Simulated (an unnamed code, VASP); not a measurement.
**Cs3N: VASP beside the unnamed code**

```
Cs N
1.0
     2.48670    1.43570    9.07436
    -2.48670    1.43570    9.07436
     0.00000   -2.87140    9.07436
Cs N
3 1
Direct
  0.28853 0.28853 0.28853
  0.71147 0.71147 0.71147
  0.50000 0.50000 0.50000
  0.00000 0.00000 0.00000
```

Alike in both runs: functional PBE; k mesh 3 × 3 × 3; occupations gaussian, width 0.15 eV; no spin polarisation.

The unnamed code relaxed the structure, and its values are those at the end. VASP's run is a single point on that final structure, the one shown.

```csv
,VASP,unnamed code
version,VASP 6.6.1,unnamed code
potentials or method,"VASP PAW PBE potentials, release 64 (Cs_sv, N)","scalar-relativistic, plane waves, PAW"
plane-wave cutoff (eV),600,420
valence electrons in the cell,32,32
```

|  | VASP | unnamed code | unnamed code less VASP |
| --- | --- | --- | --- |
| gap on the k mesh at the Fermi level (eV) | none | none | - |
| pressure (GPa) | 0.2 | 0.2 | -0.04 |
| rms of the force components (eV/Å) | 0.015 | 0.025 | +0.0099 |

A gap of «none» marks a metal or a gap that the smearing closes.

The k mesh is coarse, so the values compare programs but aren't converged. Spin-orbit coupling is off throughout.

Time and hardware:

|  | VASP | unnamed code |
| --- | --- | --- |
| wall time | not given | 11 s |
| run on | 1 core | 1 thread |
| processor | Intel Xeon 8259CL | AMD EPYC 9R45 (Zen 5) |
| launch command | `mpirun -np 1 vasp_std > vasp.out` | `dft run input.yaml --threads 1 --pin off --max-ram 2560MiB --backend cpu --events-out ev --progress --plain --runs-dir out` |

Each time is that of a single run on a host shared with other jobs, which can slow it. The unnamed code's time covers its whole relaxation, of 16 steps. The unnamed code was a development build. These times show the scale of the cost.
